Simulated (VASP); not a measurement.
# GaMo59S119 (a cell with a defect) in VASP: single point with PBE

Aim: the single point of GaMo59S119 (a cell with a defect) with PBE.

All numbers are computed with VASP 6.6.1; they aren't measurements. Logs are shortened: lines on timing, memory, paths and dates and some standing lists are left out, and cuts for length are marked.

### 1 The cell of the first run

The cell holds a defect, 179 atoms: a = 15.612 Å, b = 16.224 Å, c = 12.083 Å, α = 90.00°, β = 90.00°, γ = 90.00°.

### 2 Single point, PBE

File INCAR:

```
SYSTEM = GaMo59S119
PREC     = Accurate       ! precision mode
ENCUT    = 400            ! plane-wave cutoff, eV
EDIFF    = 1E-6           ! SCF threshold, eV
ISMEAR   = -1             ! smearing method
SIGMA    = 0.01           ! smearing width, eV
LREAL    = Auto         
LASPH    = .True.         ! aspherical terms in the spheres
NELM     = 120            ! most SCF steps
ALGO     = Normal         ! electronic algorithm
ISIF     = 2              ! what is computed and relaxed
LWAVE    = .False.        ! write WAVECAR
LCHARG   = .False.        ! write CHGCAR
GGA      = PE             ! functional
NBANDS   = 872            ! bands
NELECT   = 1552.0       
GGA_COMPAT= .False.      
LUSENCCL = .False.
```

File KPOINTS:

```
regular mesh
0
Gamma
  1 1 1
  0 0 0
```

File POSCAR:

```
GaMo59S119
1.0
   15.6116446600      0.0000001400      0.0000000000
   -0.0000001500     16.2240970400      0.0000000000
    0.0000000000      0.0000000000     12.0827026900
Mo S Ga
59 119 1
Direct
   -0.0003100229      0.2225070518      0.2492180001
    0.1000653065      0.0558824928      0.2493832777
   -0.0000782738      0.1114921832      0.7504978176
    0.0999029299      0.2781364642      0.7506826273
    0.0006894907      0.5562781693      0.2490503224
    0.0993876745      0.3894728299      0.2488813204
[... 171 lines left out ...]
    0.9003194377      0.9447143244      0.1197598780
    0.6233205593      0.5430661498      0.2633885879
```

Potentials or basis: VASP PAW PBE potentials, release 64 (Mo_sv, S, Ga_d).

On the command line:

```sh
> cat potpaw_PBE.64/Mo_sv/POTCAR potpaw_PBE.64/S/POTCAR potpaw_PBE.64/Ga_d/POTCAR > POTCAR
> mpirun -np 1 vasp_gam > vasp.out
```

OUTCAR:

```text
SYSTEM = GaMo59S119
   PREC = Accurate
   ENCUT = 400
   EDIFF = 1E-6
   ISMEAR = -1
   LREAL = Auto
   LASPH = .True.
   NELM = 120
   ISIF = 2
   GGA = PE
   NELECT = 1552.0

 ion  position               nearest neighbor table
   1  1.000  0.223  0.249-  63 2.39  67 2.39  66 2.39  62 2.39 158 2.39 162 2.39  49 3.12  48 3.12
                            13 3.12   6 3.12   2 3.12  53 3.13
   2  0.100  0.056  0.249-  86 2.39  90 2.39  83 2.39  79 2.39  62 2.39  66 2.39   9 3.11  14 3.12
                            13 3.12  49 3.12   1 3.12  21 3.13
   3  1.000  0.111  0.750-  65 2.39  64 2.39 160 2.39 156 2.39  60 2.39  61 2.39  59 3.12   4 3.12
                            15 3.12  50 3.12  12 3.12  51 3.12
   4  0.100  0.278  0.751-  64 2.39  88 2.39  73 2.39  60 2.39  69 2.39  84 2.39   3 3.12  16 3.12
                            19 3.12   7 3.12  15 3.12  51 3.12
   5  0.001  0.556  0.249- 166 2.39  71 2.39  75 2.39 170 2.39  74 2.39  70 2.40  52 3.08   6 3.11
                            17 3.12  10 3.12  57 3.13  53 3.13
   6  0.099  0.389  0.249-  94 2.39  70 2.39  98 2.39  74 2.39  67 2.39  63 2.39  18 3.11   5 3.11
                            53 3.12   1 3.12  13 3.13  17 3.13
   7  1.000  0.445  0.751-  73 2.39  72 2.39  68 2.39 164 2.39  69 2.39 168 2.39   8 3.12  55 3.12
                            51 3.12   4 3.12  19 3.12  54 3.12
   8  0.100  0.611  0.751-  81 2.39  68 2.39  72 2.39  77 2.39  96 2.39  92 2.39  19 3.12  23 3.12
                             7 3.12  11 3.12  20 3.12  55 3.12
   9  0.001  0.889  0.250-  83 2.39  79 2.39  82 2.39  78 2.39 178 2.39 174 2.39  57 3.11   2 3.11
[... 25 lines left out ...]
  22  0.302  0.722  0.250- 129 2.38  99 2.38 106 2.40 102 2.40 125 2.41  95 2.41  34 3.08  29 3.08
                            17 3.11  33 3.11  10 3.14  21 3.14
  23  0.200  0.778  0.750-  77 2.39  81 2.39 104 2.39 100 2.39 105 2.39 101 2.39  24 3.12   8 3.12
                            20 3.12  35 3.12  11 3.12  12 3.12
  24  0.300  0.945  0.750- 104 2.39  89 2.39 123 2.39 100 2.39  85 2.39 127 2.39  23 3.12  36 3.12
                            12 3.12  27 3.12  35 3.12  15 3.12
  25  0.399  0.222  0.250- 115 2.39 111 2.39 110 2.39 114 2.39  91 2.40  87 2.40  30 3.06  14 3.11
                            26 3.11  13 3.12  37 3.12  18 3.14
  26  0.499  0.055  0.250- 126 2.39 130 2.39 137 2.39 133 2.39 114 2.39 110 2.39  37 3.11  44 3.11
                            25 3.11  14 3.12  33 3.12  38 3.13
  27  0.400  0.111  0.751-  89 2.39 113 2.39 108 2.39 109 2.39 112 2.39  85 2.39  15 3.12  39 3.12
                            16 3.12  28 3.12  24 3.12  36 3.12
  28  0.500  0.278  0.751- 117 2.39 112 2.39 135 2.39 131 2.39 108 2.39 120 2.39  39 3.12  42 3.12
                            31 3.12  40 3.12  16 3.12  27 3.12
  29  0.397  0.556  0.254- 122 2.30  95 2.34  99 2.37 121 2.37 118 2.39  17 3.07  22 3.08  18 3.11
                            30 3.16  34 3.17
  30  0.496  0.386  0.255- 118 2.37 111 2.37 115 2.38 121 2.40 145 2.40 141 2.42  25 3.06  18 3.08
                            37 3.12  29 3.16  41 3.19
  31  0.400  0.445  0.751- 117 2.39 120 2.39  97 2.39  93 2.39 119 2.39 116 2.40  42 3.12  20 3.12
                            28 3.12  19 3.12  32 3.12  16 3.12
  32  0.500  0.611  0.751- 139 2.39 119 2.39 128 2.39 143 2.39 124 2.39 116 2.39  42 3.12  43 3.12
                            35 3.12  46 3.12  20 3.12  31 3.12
  33  0.400  0.889  0.249- 107 2.39 130 2.39 103 2.39 126 2.40 125 2.40 129 2.41  34 3.07  21 3.11
                            22 3.11  26 3.12  14 3.12  44 3.12
  34  0.499  0.725  0.255- 122 2.30 125 2.34 153 2.37 129 2.38 149 2.39  33 3.07  22 3.08  44 3.10
                            45 3.17  29 3.17
  35  0.400  0.778  0.751- 105 2.39 127 2.39 123 2.39 101 2.39 128 2.39 124 2.39  20 3.12  46 3.12
                            32 3.12  23 3.12  24 3.12  36 3.12
  36  0.500  0.945  0.751- 147 2.39 113 2.39 127 2.39 123 2.39 151 2.39 109 2.39  24 3.12  47 3.12
                            46 3.12  27 3.12  35 3.12  39 3.12
  37  0.599  0.221  0.251- 133 2.39 137 2.39 138 2.39 134 2.40 115 2.40 111 2.40  41 3.09  26 3.11
                            30 3.12  38 3.12  25 3.12  48 3.13
  38  0.700  0.055  0.250- 150 2.39 154 2.39 133 2.39 161 2.39 137 2.39 157 2.39  56 3.11  44 3.11
                            37 3.12  48 3.12  49 3.13  26 3.13
  39  0.600  0.112  0.751- 136 2.39 113 2.39 132 2.39 131 2.39 109 2.39 135 2.39  28 3.12  40 3.12
                            27 3.12  50 3.12  47 3.12  36 3.12
  40  0.700  0.278  0.751- 140 2.39 159 2.39 135 2.39 131 2.39 155 2.39 144 2.39  42 3.12  54 3.12
                            50 3.12  28 3.12  51 3.12  39 3.12
  41  0.700  0.385  0.252- 134 2.37 138 2.37 165 2.39 169 2.40 141 2.43 145 2.45 179 2.83  48 3.08
                            37 3.09  53 3.11  30 3.19  52 3.22
  42  0.600  0.445  0.751- 120 2.39 140 2.39 144 2.39 117 2.39 139 2.39 143 2.40  31 3.12  32 3.12
                            40 3.12  28 3.12  54 3.12  43 3.13
  43  0.700  0.612  0.751- 152 2.39 163 2.39 167 2.39 148 2.39 139 2.39 143 2.39  46 3.12  32 3.12
[... 150 lines left out ...]
 177  0.800  0.779  0.121-  45 2.38  56 2.38  57 2.40
 178  0.900  0.945  0.120-  56 2.39  49 2.39   9 2.39
 179  0.623  0.543  0.263- 145 2.33 146 2.34 142 2.35 141 2.35 122 2.38  41 2.83  52 2.83

  LATTYP: Found a simple orthorhombic cell.
 ALAT       =    12.0827026900
 B/A-ratio  =     1.2920656132
 C/A-ratio  =     1.3427539729

  Lattice vectors:

 A1 = (   0.0000000000,   0.0000000000,  12.0827026900)
 A2 = (  15.6116446600,   0.0000001400,   0.0000000000)
[... 45 lines left out ...]
  length of vectors
    15.611644660 16.224097040 12.082702690     0.064054750  0.061636712  0.082762940

  position of ions in fractional coordinates (direct lattice)
     0.999689977  0.222507052  0.249218000
     0.100065306  0.055882493  0.249383278
     0.999921726  0.111492183  0.750497818
     0.099902930  0.278136464  0.750682627
     0.000689491  0.556278169  0.249050322
     0.099387675  0.389472830  0.248881320
[... 104 lines left out ...]
     0.498679365  0.274419336  0.382438525
     0.399688769  0.222429879  0.880928156
   k-points           NKPTS =      1   k-points in BZ     NKDIM =      1   number of bands    NBANDS=    872
   number of dos      NEDOS =    301   number of ions     NIONS =    179
   total plane-waves  NPLWV = 933120
   dimension x,y,z NGX =   108 NGY =  108 NGZ =   80
   dimension x,y,z NGXF=   216 NGYF=  216 NGZF=  160
   ions per type =              59 119   1
   NGX,Y,Z   is equivalent  to a cutoff of  11.50, 11.07, 11.01 a.u.
   NGXF,Y,Z  is equivalent  to a cutoff of  23.00, 22.13, 22.01 a.u.
 SYSTEM =  GaMo59S119
   PREC   = accura    normal or accurate (medium, high low for compatibility)
   ISTART =      0    job   : 0-new  1-cont  2-samecut
   ICHARG =      2    charge: 1-file 2-atom 10-const
   ISPIN  =      1    spin polarized calculation?
   LNONCOLLINEAR =      F non collinear calculations
   LSORBIT =      F    spin-orbit coupling
   LASPH  =      T    aspherical Exc in radial PAW
   ENCUT  =  400.0 eV  29.40 Ry    5.42 a.u.  25.46 26.46 19.70*2*pi/ulx,y,z
   NELM   =    120;   NELMIN=  2; NELMDL= -5     # of ELM steps
   EDIFF  = 0.1E-05   stopping-criterion for ELM
   LREAL  =      T    real-space projection
   EDIFFG = 0.1E-04   stopping-criterion for IOM
   NSW    =      0    number of steps for IOM
   IBRION =     -1    ionic relax: 0-MD 1-quasi-New 2-CG
   NFREE  =      0    steps in history (QN), initial steepest desc. (CG)
   ISIF   =      2    stress and relaxation
   ISYM   =      2    0-nonsym 1-usesym 2-fastsym
   POTIM  = 0.5000    time-step for ionic-motion
   TEBEG  =    0.0;   TEEND  =   0.0 temperature during run
   PSTRESS=    0.0 pullay stress
   NELECT =    1552.0000    total number of electrons
   NUPDOWN=      -1.0000    fix difference up-down
   EMIN   =  10.00;   EMAX   =-10.00  energy-range for DOS
   EFERMI =   0.00;   METHOD = LEGACY
   ISMEAR =    -1;   SIGMA  =   0.01  broadening in eV -4-tet -1-fermi 0-gaus
   EFERMI_NEDOS =   21; number of points for ismear=-14 and -15
   IALGO  =     38    algorithm
   IMIX   =      4    mixing-type and parameters
     AMIX     =   0.40;   BMIX     =  1.00
     AMIX_MAG =   1.60;   BMIX_MAG =  1.00
  volume/ion in A,a.u.               =      17.10       115.38
  Fermi-wavevector in a.u.,A,eV,Ry     =   1.305512  2.467061 23.189259  1.704362
  Thomas-Fermi vector in A             =   2.436376
   LORBIT       =      0    0 simple, 1 ext, 2 COOP (PROOUT), +10 PAW based schemes
   GGA     = PE    functional components
   LHFCALC =     F    Hartree Fock is set to
   AEXX    =    0.0000 exact exchange contribution
   IVDW    =     0    specifies the selected vdW correction
   LEPSILON=     F    determine dielectric tensor
   LRPA    =     F    only Hartree local field effects (RPA)
 non-spin polarized calculation
  energy-cutoff  :      400.00
  volume of cell :     3060.37
 maximum number of plane-waves:     27791
 NGX is ok and might be reduce to   108
   NGX = 51   NGY = 53   NGZ = 39

 number of electron    1552.0000349 magnetization

 Free energy of the ion-electron system (eV)
  ---------------------------------------------------
  ext. energy  EPLUGINS =         0.00000000
  ---------------------------------------------------
  free energy    TOTEN  =     -1293.00996973 eV

  energy without entropy =    -1293.00950102  energy(sigma->0) =    -1293.00973538

 E-fermi :   7.9580     XC(G=0): -11.0625

 val. band max:        7.8934238482   @ k =   0.0000   0.0000   0.0000
 cond. band min:       8.0225025275   @ k =   0.0000   0.0000   0.0000
 fundamental gap:      0.1290786793
 Fermi energy:         7.9579632288

 k-point     1 :       0.0000    0.0000    0.0000
  band No.  band energies     occupation
      1     -53.4806      2.00000
      2     -53.4680      2.00000
      3     -53.4669      2.00000
      4     -53.4664      2.00000
      5     -53.4647      2.00000
      6     -53.4550      2.00000
[... 780 lines left out ...]
    787       9.1379      0.00000
    788       9.1641      0.00000
 [bands above 788 left out]

------------------------ aborting loop because EDIFF is reached ----------------------------------------

  FORCE on cell =-STRESS in cart. coord.  units (eV):
  Direction    XX          YY          ZZ          XY          YZ          ZX
  --------------------------------------------------------------------------------------
  -------------------------------------------------------------------------------------
  Total      120.7460434    123.3331499     70.2591612      2.0188702     -0.3210926      0.4926994
  in kB       63.2135541     64.5679687     36.7824168      1.0569287     -0.1681000      0.2579404
  external PRESSURE =      54.8546465 kB  Pullay stress =       0.0000000 kB

 VOLUME and BASIS-vectors are now :
 -----------------------------------------------------------------------------
  energy-cutoff  :      400.00
  volume of cell :     3060.37
      direct lattice vectors                 reciprocal lattice vectors
    15.611644660  0.000000140  0.000000000     0.064054750  0.000000001 -0.000000000
    -0.000000150 16.224097040  0.000000000    -0.000000001  0.061636712  0.000000000
     0.000000000  0.000000000 12.082702690     0.000000000 -0.000000000  0.082762940

 POSITION                                       TOTAL-FORCE (eV/Angst)
 -----------------------------------------------------------------------------------
     15.60680      3.60998      3.01123        -0.000663     -0.001016      0.000780
      1.56218      0.90664      3.01322         0.000067      0.000338      0.000437
     15.61042      1.80886      9.06804         0.000087      0.000153     -0.000596
      1.55965      4.51251      9.07028         0.000079     -0.000181     -0.000581
      0.01076      9.02511      3.00920         0.000513     -0.003274      0.001466
      1.55160      6.31885      3.00716         0.000455      0.001610      0.000482
[... 171 lines left out ...]
     14.05547     15.32714      1.44702        -0.000216     -0.000054      0.012499
      9.73106      8.81076      3.18245         0.000623     -0.002958     -0.010186
 -----------------------------------------------------------------------------------
    total drift:                                0.000906     -0.017319     -0.004079

  FREE ENERGIE OF THE ION-ELECTRON SYSTEM (eV)
  ---------------------------------------------------
  free  energy   TOTEN  =     -1293.0099697318 eV

  energy  without entropy=    -1293.0095010212  energy(sigma->0) =    -1293.00973538
```

Run time: 6.9 min. Hardware: 1 × NVIDIA H100 80GB with 1 thread of AMD EPYC 7R13 (Zen 3), shared host; peak memory 2.5 GiB.

Results:

* Free energy: -1293.0100 eV
* Largest force: 0.016 eV/Å

Caveat: the k points lie up to 0.52 Å⁻¹ apart; the cell carries a net charge on a neutralising background, which shifts energy and pressure; the cell is charged against a uniform background, so pressure and absolute levels hang on convention.
